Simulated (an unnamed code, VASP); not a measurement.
## Two plane-wave programs on In2SbAs

The input INCAR:

```
SYSTEM = In2SbAs
PREC = Accurate
ENCUT = 500
EDIFF = 1E-6
ISMEAR = 0
SIGMA = 0.1
LREAL = .FALSE.
LASPH = .TRUE.
NELM = 120
ALGO = Normal
ISIF = 2
LWAVE = .FALSE.
LCHARG = .FALSE.
GGA = PE
NBANDS = 26
GGA_COMPAT = .FALSE.
```

File KPOINTS:

```
regular mesh
0
G
  6 4 4
  0 0 0
```

File POSCAR:

```
In2SbAs
1.0
    2.9611824900      0.0000000000      0.0000000000
    0.0000000000      5.6991859600      0.0000000000
    0.0000000000      0.0000000000      6.2206137300
In Sb As
2 1 1
Direct
    0.0000000000      0.0000000000      0.0000000000
    0.0000000000      0.0000000000      0.5000000000
    0.0000000000      0.5000000000      0.8750000000
    0.0000000000      0.5000000000      0.3750000000
```

Input for the unnamed code:

```yaml
crystal:
  lattice:
    - [2.96118249, 0.0, 0.0]
    - [0.0, 5.69918596, 0.0]
    - [0.0, 0.0, 6.22061373]
  atoms:
    - { symbol: In, position: [0.0, 0.0, 0.0] }
    - { symbol: In, position: [0.0, 0.0, 0.5] }
    - { symbol: Sb, position: [0.0, 0.5, 0.875] }
    - { symbol: As, position: [0.0, 0.5, 0.375] }
basis:
  ecutwfc: 420
kpoints:
  mp_grid: { grid: [6, 4, 4] }
hamiltonian:
  xc: pbe
scf:
  occupations: { method: gaussian, width: 0.1 }
  lower_state_search: "off"
output:
  forces: true
  stress: true
  eigenvalues: true
```

Alike in both runs: task single point; functional PBE; k mesh 6 × 4 × 4; occupations gaussian, width 0.1 eV; no spin polarisation.

```csv
,VASP,unnamed code
version,VASP 6.6.1,unnamed code
potentials or method,"VASP PAW PBE potentials, release 64 (In_d, Sb, As)","scalar-relativistic, plane waves, PAW"
plane-wave cutoff (eV),500,420
valence electrons in the cell,36,56
```

```csv
,VASP,unnamed code,unnamed code less VASP
gap on the k mesh at the Fermi level (eV),none,none,-
pressure (GPa),1.1,1.1,+0.01
"traceless stress, the component that is largest in VASP (GPa)",1.33,1.34,+0.006
rms of the force components (eV/Å),0.082,0.082,+0.0003
```

Atom by atom the forces differ by 0.001 eV/Å (rms over components). A gap of «none» marks a metal or a gap that the smearing closes. VASP's potentials hold 36 valence electrons a cell and the unnamed code's 56, so a difference there can come from the potentials and not from the codes.

Spin-orbit coupling is off throughout.

How long it took:

|  | unnamed code | VASP |
| --- | --- | --- |
| wall time | 27 s | not given |
| run on | 1 thread | 1 core |
| processor | Intel Xeon at 2.5 GHz (Skylake/Cascade Lake) | virtual AMD Turin |
| launch command | `dft run input.yaml --threads 1 --pin off --max-ram 2560MiB --backend cpu --events-out ev --progress --plain --runs-dir out` | `mpirun -np 1 vasp_std > vasp.out` |

Each time is that of a single run on a host shared with other jobs, which can slow it. A time includes anything else that the run computed. The unnamed code was a development build.
